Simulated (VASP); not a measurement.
A run of VASP 6.6.1 is set up as follows.

The input INCAR:

```
SYSTEM = Li
ALGO = Normal
EDIFF = 1E-6
ENCUT = 520
GGA = PE
ISIF = 2
ISMEAR = -1
LASPH = .True.
LCHARG = .True.
LELF = .True.
LREAL = Auto
LVHAR = .True.
LWAVE = .False.
NBANDS = 38
NELM = 60
PREC = Accurate
SIGMA = 0.16
```

File KPOINTS:

```
k-points
0
Gamma
  2 2 2
  0 0 0
```

Contents of POSCAR:

```
Li
1.0
    7.2053150000      0.0000000000      0.0000000000
    0.0000000000      7.2053150000      0.0000000000
    0.0000000000      0.0000000000      7.2053150000
Li
16
Direct
    0.5331480997      0.0429266451      0.0343496433
    0.6932660127     -0.0912520827      0.5087355653
    0.2742281219      0.6448711819     -0.4509171355
   -0.0263000299      0.2667475329      0.1733858964
    0.3178348205      0.3584576108      0.1632267292
    0.5525365650      0.6872149240      0.1111540578
    0.4538177720      0.2376162597      0.6214995458
    0.6797620923      0.4514167667      0.9041520045
   -0.3239275452      0.3692829529      0.3365848683
    0.0509068653      0.9397923616      0.2913543683
    0.0068838073      0.2922426015      0.6028327700
    0.8118173876      0.6142271365      0.7200101592
    1.0011220883      0.6237617648      0.0466877576
    0.9482583343      0.5874413541      0.3938620310
    0.3219845350      0.8778519745      0.8156895292
    0.8807109752      0.9741697622      0.9343519333
```

Potentials or basis: VASP PAW PBE potentials, release 64 (Li_sv).

Launch:

```sh
$ cat potpaw_PBE.64/Li_sv/POTCAR > POTCAR
$ mpirun -np 1 vasp_std > vasp.out
```

(1) Predict the largest force.

(2) What does it give for the band gap on the k mesh?

Results:

(1) 1.625 eV/Å.

(2) zero (bands 24 and 25 overlap by 0.66 eV).

Caveat: the k points lie up to 0.44 Å⁻¹ apart, too coarse for converged energies and pressures of a metal; the atoms stand as in a frame of molecular dynamics; forces of over 1 eV/Å act on the atoms, so gaps and moduli don't describe the material at rest.

Cost: the PBE single point behind this (16 atoms in its input) took 5.4 min on one MPI rank of Intel Xeon 8481C. The host was shared with other jobs, which can slow a run.
